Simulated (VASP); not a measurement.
# AcSi (Cmcm) in VASP: settings compared, part 2 of 3

VASP 6.6.1.

## Step 4: Single point, PBE

This run uses another cell than the first one, of 29.31 Å³/atom.

Contents of INCAR:

```
SYSTEM = AcSi
  PREC = Accurate
  ENCUT = 500
  EDIFF = 1E-6
  ISMEAR = 0
  SIGMA = 0.05
  LREAL = .FALSE.
  LASPH = .TRUE.
  NELM = 200
  ALGO = Normal
  ISIF = 2
  LWAVE = .FALSE.
  LCHARG = .FALSE.
  GGA = PE
  NBANDS = 23
  GGA_COMPAT = .FALSE.
  LMAXMIX = 6
```

Contents of KPOINTS:

```
Automatic mesh
0
G
  8 8 8
  0 0 0
```

Contents of POSCAR:

```
AcSi
1.0
    2.3688841087     -5.8630514278      0.0000000000
    2.3688841087      5.8630514278      0.0000000000
    0.0000000000      0.0000000000      4.2200425930
Ac Si
2 2
Direct
    0.8583173106      0.1416826894      0.2500000000
    0.1416826894      0.8583173106      0.7500000000
    0.5643013471      0.4356986529      0.2500000000
    0.4356986529      0.5643013471      0.7500000000
```

Potentials or basis: VASP PAW PBE potentials, release 64 (Ac, Si).

Command:

```
> cat potpaw_PBE.64/Ac/POTCAR potpaw_PBE.64/Si/POTCAR > POTCAR
> mpirun -np 1 vasp_std > vasp.out
```

OUTCAR:

```text
SYSTEM = AcSi
   PREC = Accurate
   ENCUT = 500
   EDIFF = 1E-6
   ISMEAR = 0
   LREAL = .FALSE.
   LASPH = .TRUE.
   NELM = 200
   ISIF = 2
   GGA = PE

 ion  position               nearest neighbor table
   1  0.858  0.142  0.250-   4 3.30   4 3.30   4 3.30   4 3.30   3 3.38   3 3.38
   2  0.142  0.858  0.750-   3 3.30   3 3.30   3 3.30   3 3.30   4 3.38   4 3.38
   3  0.564  0.436  0.250-   4 2.59   4 2.59   2 3.30   2 3.30   2 3.30   2 3.30   1 3.38   1 3.38

   4  0.436  0.564  0.750-   3 2.59   3 2.59   1 3.30   1 3.30   1 3.30   1 3.30   2 3.38   2 3.38

  LATTYP: Found a base centered orthorhombic cell.
 ALAT       =     4.7377682174
 B/A-ratio  =     2.4750267040
 C/A-ratio  =     0.8907237331

  Lattice vectors:

 A1 = (   2.3688841087,  -5.8630514278,   0.0000000000)
 A2 = (   2.3688841087,   5.8630514278,   0.0000000000)
 A3 = (   0.0000000000,   0.0000000000,   4.2200425930)

Analysis of symmetry for initial positions (statically):
=====================================================================
 Subroutine PRICEL returns:
 Original cell was already a primitive cell.

 Routine SETGRP: Setting up the symmetry group for a
 base centered orthorhombic supercell.

 Subroutine GETGRP returns: Found  8 space group operations
 (whereof  4 operations were pure point group operations)
 out of a pool of  8 trial point group operations.

The static configuration has the point symmetry C_2h.
 The point group associated with its full space group is D_2h.

Analysis of symmetry for dynamics (positions and initial velocities):
=====================================================================
 Subroutine PRICEL returns:
 Original cell was already a primitive cell.

 Routine SETGRP: Setting up the symmetry group for a
 base centered orthorhombic supercell.

 Subroutine GETGRP returns: Found  8 space group operations
 (whereof  4 operations were pure point group operations)
[... 126 lines left out ...]
     AMIX     =   0.40;   BMIX     =  1.00
     AMIX_MAG =   1.60;   BMIX_MAG =  1.00
  volume/ion in A,a.u.               =      29.31       197.77
  Fermi-wavevector in a.u.,A,eV,Ry     =   1.039387  1.964156 14.698709  1.080325
  Thomas-Fermi vector in A             =   2.173915
   LORBIT       =      0    0 simple, 1 ext, 2 COOP (PROOUT), +10 PAW based schemes
   GGA     = PE    functional components
   LHFCALC =     F    Hartree Fock is set to
   AEXX    =    0.0000 exact exchange contribution
   IVDW    =     0    specifies the selected vdW correction
   LEPSILON=     F    determine dielectric tensor
   LRPA    =     F    only Hartree local field effects (RPA)
 non-spin polarized calculation
 Gauss-broadening in eV      SIGMA  =   0.05
  energy-cutoff  :      500.00
  volume of cell :      117.22
 maximum number of plane-waves:      3011
 NGX is ok and might be reduce to    48
   NGX = 23   NGY = 23   NGZ = 15

 number of electron      29.9999999 magnetization

 Free energy of the ion-electron system (eV)
  ---------------------------------------------------
  ext. energy  EPLUGINS =         0.00000000
  ---------------------------------------------------
  free energy    TOTEN  =       -21.23897735 eV

  energy without entropy =      -21.23346915  energy(sigma->0) =      -21.23622325

 E-fermi :   6.9692     XC(G=0):  -9.9079

 val. band max:        6.9566993814   @ k =  -0.2500   0.1250   0.1250
 cond. band min:       6.9698303287   @ k =   0.3750   0.1250   0.3750
 fundamental gap:      0.0131309473
 Fermi energy:         6.9691667406

 k-point     1 :       0.0000    0.0000    0.0000
  band No.  band energies     occupation
      1     -28.2622      2.00000
      2     -28.1744      2.00000
      3      -8.5996      2.00000
      4      -8.1201      2.00000
      5      -8.0123      2.00000
      6      -7.9306      2.00000
[... 613 lines left out ...]
     22      10.2144      0.00000
     23      10.4629      0.00000

 [... further k-points ...]

------------------------ aborting loop because EDIFF is reached ----------------------------------------

  FORCE on cell =-STRESS in cart. coord.  units (eV):
  Direction    XX          YY          ZZ          XY          YZ          ZX
  --------------------------------------------------------------------------------------
  -------------------------------------------------------------------------------------
  Total       -0.8512666     -0.6180630     -1.9671817      0.0000000      0.0000000      0.0000000
  in kB      -11.6348773     -8.4475157    -26.8868989      0.0000000      0.0000000      0.0000000
  external PRESSURE =     -15.6564306 kB  Pullay stress =       0.0000000 kB

 VOLUME and BASIS-vectors are now :
 -----------------------------------------------------------------------------
  energy-cutoff  :      500.00
  volume of cell :      117.22
      direct lattice vectors                 reciprocal lattice vectors
     2.368884109 -5.863051428  0.000000000     0.211069844 -0.085279825  0.000000000
     2.368884109  5.863051428  0.000000000     0.211069844  0.085279825  0.000000000
     0.000000000  0.000000000  4.220042593     0.000000000  0.000000000  0.236964433

 POSITION                                       TOTAL-FORCE (eV/Angst)
 -----------------------------------------------------------------------------------
      2.36888     -4.20167      1.05501         0.000000     -0.092634     -0.000000
      2.36888      4.20167      3.16503         0.000000      0.092634      0.000000
      2.36888     -0.75400      1.05501         0.000000     -0.042482     -0.000000
      2.36888      0.75400      3.16503         0.000000      0.042482      0.000000
 -----------------------------------------------------------------------------------
    total drift:                                0.000000      0.000000     -0.000000

  FREE ENERGIE OF THE ION-ELECTRON SYSTEM (eV)
  ---------------------------------------------------
  free  energy   TOTEN  =       -21.2389773499 eV

  energy  without entropy=      -21.2334691547  energy(sigma->0) =      -21.23622325
```

Run time: 7.9 min. Hardware: 1 thread of AMD EPYC 7R13, shared host; peak memory 0.45 GiB.

What came out:

```yaml
Free_energy: -21.2390 eV
Pressure: -1.6 GPa
Largest_force: 0.093 eV/Å
Band_gap_on_the_k_mesh: zero (bands 15 and 16 overlap by 1.23 eV)
```

Forces in eV/Å, atoms in the order of the input:
```
Ac   0.000 -0.093  0.000
Ac   0.000  0.093  0.000
Si   0.000 -0.042  0.000
Si   0.000  0.042  0.000
```

Stress tensor (GPa, compression positive):
```
-1.16  0.00  0.00
 0.00 -0.84  0.00
 0.00  0.00 -2.69
```

Caveat: spin-orbit coupling is left out, which moves the levels of the heavy elements.

## Step 5: Single point, PBE (29.59 Å³/atom)

This run uses another cell than the first one, of 29.59 Å³/atom.

Contents of INCAR:

```
SYSTEM = AcSi
  PREC = Accurate
  ENCUT = 500
  EDIFF = 1E-6
  ISMEAR = 0
  SIGMA = 0.05
  LREAL = .False.
  LASPH = .True.
  NELM = 200
  ALGO = Normal
  ISIF = 2
  LWAVE = .False.
  LCHARG = .False.
  GGA = PE
  NBANDS = 23
  GGA_COMPAT = .False.
  LMAXMIX = 6
```

Contents of KPOINTS:

```
Automatic mesh
0
Gamma
  8 8 8
  0 0 0
```

Contents of POSCAR:

```
AcSi
1.0
    2.3977011515     -5.9407304938      0.0000000000
    2.3977011515      5.9407304938      0.0000000000
    0.0000000000      0.0000000000      4.1547563910
Ac Si
2 2
Direct
    0.8598101816      0.1401898184      0.2500000000
    0.1401898184      0.8598101816      0.7500000000
    0.5643634620      0.4356365380      0.2500000000
    0.4356365380      0.5643634620      0.7500000000
```

Command:

```
> cat potpaw_PBE.64/Ac/POTCAR potpaw_PBE.64/Si/POTCAR > POTCAR
> mpirun -np 1 vasp_std > vasp.out
```

Run time: 8.8 min. Hardware: 1 thread of AMD EPYC 7R13, shared host; peak memory 0.44 GiB.

Results (log left out):

```yaml
Free_energy: -21.2396 eV
Pressure: -2.0 GPa
Largest_force: 0.007 eV/Å
Band_gap_on_the_k_mesh: zero (bands 15 and 16 overlap by 1.21 eV)
```

Forces in eV/Å, atoms in the order of the input:
```
Ac   0.000 -0.002  0.000
Ac   0.000  0.002  0.000
Si   0.000 -0.007  0.000
Si   0.000  0.007  0.000
```

Levels at points of the mesh, in eV from the Fermi level:
```tsv
k point	band 12	band 13	band 14	band 15	band 16	band 17	band 18	band 19
(0.00, 0.00, 0.00)	-2.25	-1.99	-1.41	0.56	0.63	1.40	1.68	2.04
(0.50, 0.00, 0.00)	-2.56	-2.37	-1.61	0.47	0.54	0.74	1.86	1.94
(0.50, 0.50, 0.00)	-2.14	-2.03	-1.21	-1.15	0.78	1.14	1.50	2.00
(0.00, 0.00, 0.50)	-2.80	-2.27	-2.27	-0.53	-0.53	2.11	2.11	3.02
(0.50, 0.00, 0.50)	-2.80	-1.66	-1.66	0.27	0.27	2.40	2.40	3.12
(0.50, 0.50, 0.50)	-3.20	-1.86	-1.86	-0.14	-0.14	0.79	0.79	1.06
```

Caveat: spin-orbit coupling is left out, which moves the levels of the heavy elements.

## Step 6: Single point, PBE (30.44 Å³/atom)

This run uses another cell than the first one, of 30.44 Å³/atom.

Contents of INCAR:

```
PREC = Accurate
ENCUT = 500
EDIFF = 1E-6
ISMEAR = 0
SIGMA = 0.05
LREAL = False
LASPH = True
NELM = 200
ALGO = Normal
ISIF = 2
LWAVE = False
LCHARG = True
GGA = PE
LELF = True
LVHAR = True
NBANDS = 23
GGA_COMPAT = False
LMAXMIX = 6
```

Contents of KPOINTS:

```
Automatic mesh
0
Gamma
  8 8 8
```

Contents of POSCAR:

```
AcSi
1.0
    2.4158815196     -6.0027913986      0.0000000000
    2.4158815196      6.0027913986      0.0000000000
    0.0000000000      0.0000000000      4.1985760321
Ac Si
2 2
Direct
    0.8610199795      0.1389800205      0.2500000000
    0.1389800205      0.8610199795      0.7500000000
    0.5643468484      0.4356531516      0.2500000000
    0.4356531516      0.5643468484      0.7500000000
```

Potentials or basis: VASP PAW PBE potentials, release 64 (Ac, Si).

Command:

```
> cat potpaw_PBE.64/Ac/POTCAR potpaw_PBE.64/Si/POTCAR > POTCAR
> mpirun -np 1 vasp_std > vasp.out
```

OUTCAR:

```text
PREC = Accurate
   ENCUT = 500
   EDIFF = 1E-6
   ISMEAR = 0
   LREAL = False
   LASPH = True
   NELM = 200
   ISIF = 2
   GGA = PE

 ion  position               nearest neighbor table
   1  0.861  0.139  0.250-   4 3.32   4 3.32   4 3.32   4 3.32
   2  0.139  0.861  0.750-   3 3.32   3 3.32   3 3.32   3 3.32
   3  0.564  0.436  0.250-   4 2.61   4 2.61   2 3.32   2 3.32   2 3.32   2 3.32
   4  0.436  0.564  0.750-   3 2.61   3 2.61   1 3.32   1 3.32   1 3.32   1 3.32

  LATTYP: Found a base centered orthorhombic cell.
 ALAT       =     4.8317630392
 B/A-ratio  =     2.4847209393
 C/A-ratio  =     0.8689532160

  Lattice vectors:

 A1 = (   2.4158815196,  -6.0027913986,   0.0000000000)
 A2 = (   2.4158815196,   6.0027913986,   0.0000000000)
 A3 = (   0.0000000000,   0.0000000000,   4.1985760321)

Analysis of symmetry for initial positions (statically):
=====================================================================
 Subroutine PRICEL returns:
 Original cell was already a primitive cell.

 Routine SETGRP: Setting up the symmetry group for a
[... 172 lines left out ...]
  energy without entropy =      -21.17883735  energy(sigma->0) =      -21.18121937

 E-fermi :   6.6576     XC(G=0):  -9.7438

 val. band max:        6.6438389383   @ k =  -0.3750   0.1250   0.0000
 cond. band min:       6.6650077922   @ k =  -0.3750   0.2500   0.0000
 fundamental gap:      0.0211688540
 Fermi energy:         6.6576072993

 k-point     1 :       0.0000    0.0000    0.0000
  band No.  band energies     occupation
      1     -28.6943      2.00000
      2     -28.6220      2.00000
      3      -8.9701      2.00000
      4      -8.5070      2.00000
      5      -8.3786      2.00000
      6      -8.3757      2.00000
[... 613 lines left out ...]
     22       9.7689      0.00000
     23      10.0851      0.00000

 [... further k-points ...]

------------------------ aborting loop because EDIFF is reached ----------------------------------------

  FORCE on cell =-STRESS in cart. coord.  units (eV):
  Direction    XX          YY          ZZ          XY          YZ          ZX
  --------------------------------------------------------------------------------------
  -------------------------------------------------------------------------------------
  Total       -2.5017947     -2.4455542     -2.4567904      0.0000000     -0.0000000      0.0000000
  in kB      -32.9155673    -32.1756242    -32.3234559      0.0000000     -0.0000000      0.0000000
  external PRESSURE =     -32.4715491 kB  Pullay stress =       0.0000000 kB

 VOLUME and BASIS-vectors are now :
 -----------------------------------------------------------------------------
  energy-cutoff  :      500.00
  volume of cell :      121.78
      direct lattice vectors                 reciprocal lattice vectors
     2.415881520 -6.002791399  0.000000000     0.206963792 -0.083294582  0.000000000
     2.415881520  6.002791399  0.000000000     0.206963792  0.083294582  0.000000000
     0.000000000  0.000000000  4.198576032     0.000000000  0.000000000  0.238175989

 POSITION                                       TOTAL-FORCE (eV/Angst)
 -----------------------------------------------------------------------------------
      2.41588     -4.33426      1.04964         0.000000      0.000094     -0.000000
      2.41588      4.33426      3.14893         0.000000     -0.000094      0.000000
      2.41588     -0.77252      1.04964         0.000000     -0.002844     -0.000000
      2.41588      0.77252      3.14893         0.000000      0.002844     -0.000000
 -----------------------------------------------------------------------------------
    total drift:                                0.000000      0.000000      0.000000

  FREE ENERGIE OF THE ION-ELECTRON SYSTEM (eV)
  ---------------------------------------------------
  free  energy   TOTEN  =       -21.1836013938 eV

  energy  without entropy=      -21.1788373470  energy(sigma->0) =      -21.18121937
```

OSZICAR:

```text
N       E                     dE             d eps       ncg     rms          rms(c)
DAV:   1     0.270738730376E+03    0.27074E+03   -0.11001E+04  4830   0.111E+03
DAV:   2     0.127786228106E+02   -0.25796E+03   -0.25146E+03  5734   0.316E+02
DAV:   3    -0.188725456541E+02   -0.31651E+02   -0.30616E+02  8020   0.106E+02
DAV:   4    -0.216240359906E+02   -0.27515E+01   -0.27340E+01  8524   0.274E+01
DAV:   5    -0.217190481544E+02   -0.95012E-01   -0.94914E-01  7402   0.478E+00    0.166E+01
DAV:   6    -0.212040564182E+02    0.51499E+00   -0.13137E+00  6624   0.463E+00    0.110E+01
DAV:   7    -0.211900928273E+02    0.13964E-01   -0.49243E-01  8559   0.331E+00    0.316E+00
DAV:   8    -0.211838801612E+02    0.62127E-02   -0.59271E-02  6725   0.102E+00    0.285E-01
DAV:   9    -0.211836010648E+02    0.27910E-03   -0.83882E-03  6434   0.520E-01    0.158E-01
DAV:  10    -0.211836364508E+02   -0.35386E-04   -0.16227E-03  8322   0.225E-01    0.533E-02
DAV:  11    -0.211836081190E+02    0.28332E-04   -0.11589E-04  7598   0.638E-02    0.211E-02
DAV:  12    -0.211836020360E+02    0.60830E-05   -0.65622E-05  8380   0.356E-02    0.912E-03
DAV:  13    -0.211836013938E+02    0.64220E-06   -0.71772E-06  5750   0.138E-02
   1 F= -.21183601E+02 E0= -.21181219E+02  d E =-.476405E-02
```

stdout:

```text
POSCAR found type information on POSCAR AcSi
 POSCAR found :  2 types and       4 ions
 scaLAPACK will be used
 LDA part: xc-table for (Slater+PW92), standard interpolation
 POSCAR, INCAR and KPOINTS ok, starting setup
 FFT: planning ... GRIDC
 FFT: planning ... GRID_SOFT
 FFT: planning ... GRID
 WAVECAR not read
 entering main loop
```

Wall time 9.2 min (1 thread of AMD EPYC 7R13, shared host); peak memory 0.46 GiB.

What came out:

* Free energy: -21.1836 eV
* Pressure: -3.2 GPa
* Band gap on the k mesh: zero (bands 15 and 16 overlap by 1.15 eV)

Forces in eV/Å, atoms in the order of the input:
```
Ac   0.000  0.000  0.000
Ac   0.000  0.000  0.000
Si   0.000 -0.003  0.000
Si   0.000  0.003  0.000
```

Levels at points of the mesh, in eV from the Fermi level:
```csv
k point,band 13,band 14,band 15,band 16,band 17,band 18
"(0.00, 0.00, 0.00)",-1.97,-1.35,0.53,0.60,1.34,1.64
"(0.50, 0.00, 0.00)",-2.34,-1.60,0.46,0.54,0.73,1.86
"(0.50, 0.50, 0.00)",-1.94,-1.23,-1.10,0.78,1.07,1.47
"(0.00, 0.00, 0.50)",-2.21,-2.21,-0.54,-0.54,2.02,2.02
"(0.50, 0.00, 0.50)",-1.65,-1.65,0.22,0.22,2.35,2.35
"(0.50, 0.50, 0.50)",-1.82,-1.82,-0.13,-0.13,0.84,0.84
```

Caveat: the cell stands under tension; spin-orbit coupling is left out, which moves the levels of the heavy elements.

[end of part 2 of 3]

The gap in the log of VASP goes by the Fermi energy; the results here count the filled bands.